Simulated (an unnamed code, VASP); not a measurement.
# Two plane-wave programs on Pb

Contents of INCAR:

```
SYSTEM = Pb
ALGO = Normal ; EDIFF = 1E-6
ENCUT = 500 ; GGA = PE
GGA_COMPAT = .FALSE. ; ISIF = 2
ISMEAR = -1 ; LASPH = .TRUE.
LCHARG = .TRUE. ; LELF = .TRUE.
LREAL = .FALSE. ; LVHAR = .TRUE.
LWAVE = .FALSE. ; NBANDS = 13
NELM = 120 ; PREC = Accurate
SIGMA = 0.1
```

KPOINTS

```
k-points
0
G
  6 6 6
  0 0 0
```

Contents of POSCAR:

```
Pb
1.0
    0.0000000000      2.5378820000      2.5378820000
    2.5378820000      0.0000000000      2.5378820000
    2.5378820000      2.5378820000      0.0000000000
Pb
1
Direct
    0.0000000000      0.0000000000      0.0000000000
```

Input for the unnamed code:

```yaml
crystal:
  lattice:
    - [0.0, 2.537882, 2.537882]
    - [2.537882, 0.0, 2.537882]
    - [2.537882, 2.537882, 0.0]
  atoms:
    - { symbol: Pb, position: [0.0, 0.0, 0.0] }
  symmetry: { tolerance: 0.0003 }
kpoints:
  mp_grid: { grid: [6, 6, 6], shift: [0, 0, 0] }
magnetization:
  spin_polarized: false
scf:
  occupations: { method: fermi_dirac }
hamiltonian:
  pseudopotentials: { kind: paw }
  xc: pbe
basis:
  ecutwfc: 420
output:
  forces: true
  stress: true
  eigenvalues: true
  write_density: true
  write_potential: true
  elf: true
  volumetric_format: npy
```

Alike in both runs: task single point; functional PBE; k mesh 6 × 6 × 6; no spin polarisation.

|  | VASP | unnamed code |
| --- | --- | --- |
| version | VASP 6.6.1 | unnamed code |
| potentials or method | VASP PAW PBE potentials, release 64 (Pb_d) | PAW plane waves |
| plane-wave cutoff (eV) | 500 | 420 |
| occupations | fermi-dirac, width 0.1 eV | fermi-dirac |
| valence electrons in the cell | 14 | 14 |

|  | VASP | unnamed code | unnamed code less VASP |
| --- | --- | --- | --- |
| gap on the k mesh at the Fermi level (eV) | none | none | - |
| pressure (GPa) | 0.2 | 0.2 | +0.03 |

A gap of «none» marks a metal or a gap that the smearing closes.

Neither program's run includes spin-orbit coupling.

Run times:

|  | unnamed code | VASP |
| --- | --- | --- |
| wall time | 0.48 s | not given |
| run on | 1 thread | 1 core |
| processor | Intel Xeon Platinum 8559C (Emerald Rapids) | Intel Xeon 8259CL |
| launch command | `dft run input.yaml --threads 1 --pin off --max-ram 2560MiB --backend cpu --events-out ev --progress --plain --runs-dir out` | `mpirun -np 1 vasp_std > vasp.out` |

Each run was timed once on a shared host, so it is rough. A time includes anything else that the run computed. The unnamed code was a development build. These times show the scale of the cost.
